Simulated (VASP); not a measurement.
# YZn3Hg (Pm-3m) in VASP: a series of runs, part 2 of 2

VASP 6.6.1.

**3. Relaxation of cell and atoms, PBE**

This run uses another cell than the first one, of 17.66 Å³/atom.

INCAR reads:

```
ALGO     = Normal         # electronic algorithm
EDIFF    = 1E-7           # SCF threshold, eV
EDIFFG   = -0.04          # ionic threshold
ENCUT    = 500            # plane-wave cutoff, eV
GGA      = PE             # functional
GGA_COMPAT= False        
IBRION   = 2              # ionic algorithm
ISIF     = 3              # what is computed and relaxed
ISMEAR   = 0              # smearing method
LASPH    = True           # aspherical terms in the spheres
LCHARG   = False          # write CHGCAR
LREAL    = False          # projectors in reciprocal space
LWAVE    = False          # write WAVECAR
NELM     = 120            # most SCF steps
NELMIN   = 4            
NSW      = 90             # ionic steps
PREC     = Accurate       # precision mode
SIGMA    = 0.1            # smearing width, eV
```

KPOINTS reads:

```
k-points
0
Gamma
  4 4 4
```

POSCAR reads:

```
YZn3Hg
1.0
    4.4526551800      0.0000000000      0.0000000000
    0.0000000000      4.4526551800      0.0000000000
    0.0000000000      0.0000000000      4.4526551800
Y Zn Hg
1 3 1
Direct
    0.0000000000      0.0000000000      0.0000000000
    0.5000000000      0.5000000000      0.0000000000
    0.0000000000      0.5000000000      0.5000000000
    0.5000000000      0.0000000000      0.5000000000
    0.5000000000      0.5000000000      0.5000000000
```

Potentials or basis: VASP PAW PBE potentials, release 64 (Y_sv, Zn, Hg).

On the command line:

```console
$ cat potpaw_PBE.64/Y_sv/POTCAR potpaw_PBE.64/Zn/POTCAR potpaw_PBE.64/Hg/POTCAR > POTCAR
$ mpirun -np 1 vasp_std > vasp.out
```

OUTCAR:

```text
EDIFF = 1E-7
   EDIFFG = -0.04
   ENCUT = 500
   GGA = PE
   IBRION = 2
   ISIF = 3
   ISMEAR = 0
   LASPH = True
   LREAL = False
   NELM = 120
   NELMIN = 4
   NSW = 90
   PREC = Accurate

 ion  position               nearest neighbor table
   1  0.000  0.000  0.000-   2 3.15   3 3.15   4 3.15   3 3.15   4 3.15   2 3.15   3 3.15   3 3.15
                             2 3.15   4 3.15   4 3.15   2 3.15   5 3.86   5 3.86   5 3.86   5 3.86
   2  0.500  0.500  0.000-   5 2.23   5 2.23   1 3.15   1 3.15   1 3.15   1 3.15
   3  0.000  0.500  0.500-   5 2.23   5 2.23   1 3.15   1 3.15   1 3.15   1 3.15
   4  0.500  0.000  0.500-   5 2.23   5 2.23   1 3.15   1 3.15   1 3.15   1 3.15
   5  0.500  0.500  0.500-   2 2.23   3 2.23   4 2.23   2 2.23   4 2.23   3 2.23   1 3.86   1 3.86
                             1 3.86   1 3.86   1 3.86   1 3.86   1 3.86   1 3.86

  LATTYP: Found a simple cubic cell.
 ALAT       =     4.4526551800

  Lattice vectors:

 A1 = (   4.4526551800,   0.0000000000,   0.0000000000)
 A2 = (   0.0000000000,   4.4526551800,   0.0000000000)
 A3 = (   0.0000000000,   0.0000000000,   4.4526551800)

Analysis of symmetry for initial positions (statically):
=====================================================================
 Subroutine PRICEL returns:
 Original cell was already a primitive cell.

 Routine SETGRP: Setting up the symmetry group for a
 simple cubic supercell.

 Subroutine GETGRP returns: Found 48 space group operations
 (whereof 48 operations were pure point group operations)
 out of a pool of 48 trial point group operations.

The static configuration has the point symmetry O_h .

Analysis of symmetry for dynamics (positions and initial velocities):
=====================================================================
 Subroutine PRICEL returns:
 Original cell was already a primitive cell.

 Routine SETGRP: Setting up the symmetry group for a
 simple cubic supercell.

 Subroutine GETGRP returns: Found 48 space group operations
 (whereof 48 operations were pure point group operations)
 out of a pool of 48 trial point group operations.

The dynamic configuration has the point symmetry O_h .

 Subroutine INISYM returns: Found 48 space group operations
 (whereof 48 operations are pure point group operations),
 and found     1 'primitive' translations

----------------------------------------------------------------------------------------

                                     Primitive cell

  volume of cell :      88.2790

  direct lattice vectors                    reciprocal lattice vectors
     4.452655180  0.000000000  0.000000000     0.224585098  0.000000000  0.000000000
     0.000000000  4.452655180  0.000000000     0.000000000  0.224585098  0.000000000
     0.000000000  0.000000000  4.452655180     0.000000000  0.000000000  0.224585098

  length of vectors
     4.452655180  4.452655180  4.452655180     0.224585098  0.224585098  0.224585098

  position of ions in fractional coordinates (direct lattice)
     0.000000000  0.000000000  0.000000000
     0.500000000  0.500000000  0.000000000
     0.000000000  0.500000000  0.500000000
     0.500000000  0.000000000  0.500000000
     0.500000000  0.500000000  0.500000000

  ion indices of the primitive-cell ions
   primitive index   ion index
                 1           1
                 2           2
                 3           3
                 4           4
                 5           5

----------------------------------------------------------------------------------------

 KPOINTS: k-points

Automatic generation of k-mesh.
 Grid dimensions read from file:
 generate k-points for:    4    4    4

 Generating k-lattice:

  Cartesian coordinates                     Fractional coordinates (reciprocal lattice)
     0.056146275  0.000000000  0.000000000     0.250000000  0.000000000  0.000000000
     0.000000000  0.056146275  0.000000000     0.000000000  0.250000000  0.000000000
     0.000000000  0.000000000  0.056146275     0.000000000  0.000000000  0.250000000

  Length of vectors
     0.056146275  0.056146275  0.056146275

  Shift w.r.t. Gamma in fractional coordinates (k-lattice)
     0.000000000  0.000000000  0.000000000

 Subroutine IBZKPT returns following result:
 ===========================================

 Found     10 irreducible k-points:

 Following reciprocal coordinates:
            Coordinates               Weight
  0.000000  0.000000  0.000000      1.000000
  0.250000  0.000000  0.000000      6.000000
  0.500000  0.000000  0.000000      3.000000
  0.250000  0.250000  0.000000     12.000000
  0.500000  0.250000  0.000000     12.000000
  0.500000  0.500000  0.000000      3.000000
  0.250000  0.250000  0.250000      8.000000
  0.500000  0.250000  0.250000     12.000000
  0.500000  0.500000  0.250000      6.000000
  0.500000  0.500000  0.500000      1.000000
   k-points           NKPTS =     10   k-points in BZ     NKDIM =     10   number of bands    NBANDS=     35
   number of dos      NEDOS =    301   number of ions     NIONS =      5
   total plane-waves  NPLWV =  32768
   dimension x,y,z NGX =    32 NGY =   32 NGZ =   32
   dimension x,y,z NGXF=    64 NGYF=   64 NGZF=   64
   ions per type =               1   3   1
   NGX,Y,Z   is equivalent  to a cutoff of  11.95, 11.95, 11.95 a.u.
   NGXF,Y,Z  is equivalent  to a cutoff of  23.90, 23.90, 23.90 a.u.
 SYSTEM =  unknown system
   PREC   = accura    normal or accurate (medium, high low for compatibility)
   ISTART =      0    job   : 0-new  1-cont  2-samecut
   ICHARG =      2    charge: 1-file 2-atom 10-const
   ISPIN  =      1    spin polarized calculation?
   LNONCOLLINEAR =      F non collinear calculations
   LSORBIT =      F    spin-orbit coupling
   LASPH  =      T    aspherical Exc in radial PAW
   ENCUT  =  500.0 eV  36.75 Ry    6.06 a.u.   8.12  8.12  8.12*2*pi/ulx,y,z
   NELM   =    120;   NELMIN=  4; NELMDL= -5     # of ELM steps
   EDIFF  = 0.1E-06   stopping-criterion for ELM
   LREAL  =      F    real-space projection
   EDIFFG = -.4E-01   stopping-criterion for IOM
   NSW    =     90    number of steps for IOM
   IBRION =      2    ionic relax: 0-MD 1-quasi-New 2-CG
   NFREE  =      1    steps in history (QN), initial steepest desc. (CG)
   ISIF   =      3    stress and relaxation
   ISYM   =      2    0-nonsym 1-usesym 2-fastsym
   POTIM  = 0.5000    time-step for ionic-motion
   TEBEG  =    0.0;   TEEND  =   0.0 temperature during run
   PSTRESS=    0.0 pullay stress
   NELECT =      59.0000    total number of electrons
   NUPDOWN=      -1.0000    fix difference up-down
   EMIN   =  10.00;   EMAX   =-10.00  energy-range for DOS
   EFERMI =   0.00;   METHOD = LEGACY
   ISMEAR =     0;   SIGMA  =   0.10  broadening in eV -4-tet -1-fermi 0-gaus
   EFERMI_NEDOS =   21; number of points for ismear=-14 and -15
   IALGO  =     38    algorithm
   IMIX   =      4    mixing-type and parameters
     AMIX     =   0.40;   BMIX     =  1.00
     AMIX_MAG =   1.60;   BMIX_MAG =  1.00
  volume/ion in A,a.u.               =      17.66       119.15
  Fermi-wavevector in a.u.,A,eV,Ry     =   1.431330  2.704821 27.874331  2.048706
  Thomas-Fermi vector in A             =   2.551078
   LORBIT       =      0    0 simple, 1 ext, 2 COOP (PROOUT), +10 PAW based schemes
   GGA     = PE    functional components
   LHFCALC =     F    Hartree Fock is set to
   AEXX    =    0.0000 exact exchange contribution
   IVDW    =     0    specifies the selected vdW correction
   LEPSILON=     F    determine dielectric tensor
   LRPA    =     F    only Hartree local field effects (RPA)
 conjugate gradient relaxation of ions
 non-spin polarized calculation
 Gauss-broadening in eV      SIGMA  =   0.10
  energy-cutoff  :      500.00
  volume of cell :       88.28
 maximum number of plane-waves:      2272
   NGX = 17   NGY = 17   NGZ = 17

--------------------------------------- Ionic step        1  -------------------------------------------

 number of electron      58.9999917 magnetization

 Free energy of the ion-electron system (eV)
  ---------------------------------------------------
  ext. energy  EPLUGINS =         0.00000000
  ---------------------------------------------------
  free energy    TOTEN  =        -5.94532307 eV

  energy without entropy =       -5.94530161  energy(sigma->0) =       -5.94531234

 E-fermi :   4.4349     XC(G=0): -11.3503

 val. band max:        4.1669897273   @ k =   0.2500   0.2500   0.2500
 cond. band min:       4.6977895055   @ k =   0.5000   0.2500   0.2500
 fundamental gap:      0.5307997782
 Fermi energy:         4.4348647015

 k-point     1 :       0.0000    0.0000    0.0000
  band No.  band energies     occupation
      1     -38.5426      2.00000
      2     -18.5446      2.00000
      3     -18.5446      2.00000
      4     -18.5446      2.00000
      5      -7.5488      2.00000
      6      -7.5488      2.00000
[... 444 lines left out ...]
  energy  without entropy=       -7.6891793184  energy(sigma->0) =       -7.70576107

--------------------------------------- Ionic step        3  -------------------------------------------

 number of electron      59.0000091 magnetization

 Free energy of the ion-electron system (eV)
  ---------------------------------------------------
  ext. energy  EPLUGINS =         0.00000000
  ---------------------------------------------------
  free energy    TOTEN  =        -8.40308340 eV

  energy without entropy =       -8.38582383  energy(sigma->0) =       -8.39445361

 E-fermi :   2.4277     XC(G=0):  -9.9394

 val. band max:        2.4035888807   @ k =   0.2500   0.2500   0.2500
 cond. band min:       2.5613780890   @ k =   0.2500   0.2500   0.0000
 fundamental gap:      0.1577892083
 Fermi energy:         2.4277102627

 k-point     1 :       0.0000    0.0000    0.0000
  band No.  band energies     occupation
      1     -41.4685      2.00000
      2     -21.3774      2.00000
      3     -21.3774      2.00000
      4     -21.3774      2.00000
      5      -7.3731      2.00000
      6      -7.3731      2.00000
[... 401 lines left out ...]
  FREE ENERGIE OF THE ION-ELECTRON SYSTEM (eV)
  ---------------------------------------------------
  free  energy   TOTEN  =        -8.4030833965 eV

  energy  without entropy=       -8.3858238303  energy(sigma->0) =       -8.39445361

 reached required accuracy - stopping structural energy minimisation
```

Wall time 2.3 min (1 thread of Intel Xeon 8481C, shared host); peak memory 0.21 GiB.

What came out:

* Free energy: -8.4031 eV
* Relaxed volume: 23.73 Å³/atom
* Relaxed cell: a = 4.914 Å, b = 4.914 Å, c = 4.914 Å, α = 90.00°, β = 90.00°, γ = 90.00°
* Space group after relaxing (to 0.1 Å): Pm-3m (No. 221)
* Energy gained by relaxing: 491.6 meV/atom
* Ionic steps: 3
* Pressure after relaxing: 0.1 GPa
* Band gap on the k mesh: zero (an odd number of electrons rules out a gap without spin polarisation)

The path:
```
step  energy change (eV)  largest force (eV/Å)  pressure (GPa)  volume (Å³)
   1              0.0000                0.0000           35.25        88.28
   2             -1.7770                0.0000           -5.94       147.79
   3             -2.4578                0.0000            0.06       118.67
```

Final structure:
```xyz
5
Lattice="4.9141 0.0000 0.0000 0.0000 4.9141 0.0000 0.0000 0.0000 4.9141" Properties=species:S:1:pos:R:3 pbc="T T T"
Y     0.0000    0.0000    0.0000
Zn    2.4570    2.4570    0.0000
Zn    0.0000    2.4570    2.4570
Zn    2.4570    0.0000    2.4570
Hg    2.4570    2.4570    2.4570
```

Caveat: the volume moved by over 15 % at a fixed basis, so the end points are rough; spin-orbit coupling is left out, which moves the levels of the heavy elements.

**4. Single point, PBE**

This run uses another cell than the first one, of 23.73 Å³/atom.

INCAR reads:

```
PREC = Accurate
ENCUT = 500
EDIFF = 1E-6
ISMEAR = 0
SIGMA = 0.1
LREAL = F
LASPH = T
NELM = 120
ALGO = Normal
ISIF = 2
LWAVE = F
LCHARG = F
GGA = PE
NBANDS = 38
GGA_COMPAT = F
```

KPOINTS reads:

```
Automatic mesh
0
Gamma
  8 8 8
```

POSCAR, as its differences from that of step 3:

```diff
@@ -2,5 +2,5 @@
 1.0
-    4.4526551800      0.0000000000      0.0000000000
-    0.0000000000      4.4526551800      0.0000000000
-    0.0000000000      0.0000000000      4.4526551800
+    4.9140616180      0.0000000000      0.0000000000
+    0.0000000000      4.9140616180      0.0000000000
+    0.0000000000      0.0000000000      4.9140616180
 Y Zn Hg
```

On the command line:

```console
$ cat potpaw_PBE.64/Y_sv/POTCAR potpaw_PBE.64/Zn/POTCAR potpaw_PBE.64/Hg/POTCAR > POTCAR
$ mpirun -np 1 vasp_std > vasp.out
```

Run time: 2.2 min. Hardware: 1 thread of Intel Xeon 8481C, shared host; peak memory 0.31 GiB.

Results (log left out):

- Free energy: -8.5512 eV
- Pressure: 0.4 GPa
- Band gap on the k mesh: zero (an odd number of electrons rules out a gap without spin polarisation)

Levels at points of the mesh, in eV from the Fermi level:
```
           k point  band 26  band 27  band 28  band 29  band 30  band 31  band 32  band 33
(0.00, 0.00, 0.00)    -1.64    -1.64    -1.64    -1.30    -1.30     0.07     1.58     1.58
(0.50, 0.00, 0.00)    -5.72    -1.39    -1.39    -0.45     0.10     0.91     1.28     1.59
(0.50, 0.50, 0.00)    -4.69    -4.69    -2.18     0.24     0.25     0.32     0.32     1.77
(0.50, 0.50, 0.50)    -4.28    -4.28    -4.28    -0.83    -0.83    -0.83     1.27     2.11
```

Caveat: spin-orbit coupling is left out, which moves the levels of the heavy elements.

**5. Summary**

```tsv
task	cell	k mesh	gap on the mesh (eV)	pressure (GPa)
single point	a = 4.907 Å, 5 atoms	4 × 4 × 4	none	0.4
relaxation of cell and atoms	relaxed from a = 4.453 Å, 5 atoms	4 × 4 × 4	none	0.1
single point	a = 4.914 Å, 5 atoms	8 × 8 × 8	none	0.4
```

Alike in all rows: level PBE; potentials or basis VASP PAW PBE potentials, release 64 (Y_sv, Zn, Hg); no spin polarisation; cutoff (eV) 500; smearing gaussian 0.1 eV.

Caveats: spin-orbit coupling is left out, which moves the levels of the heavy elements; the volume moved by over 15 % at a fixed basis, so the end points are rough (at least some runs).

Total energies depend on the potentials used, so only differences within one code and one set of settings carry meaning.

The gap in the log of VASP goes by the Fermi energy; the results here count the filled bands.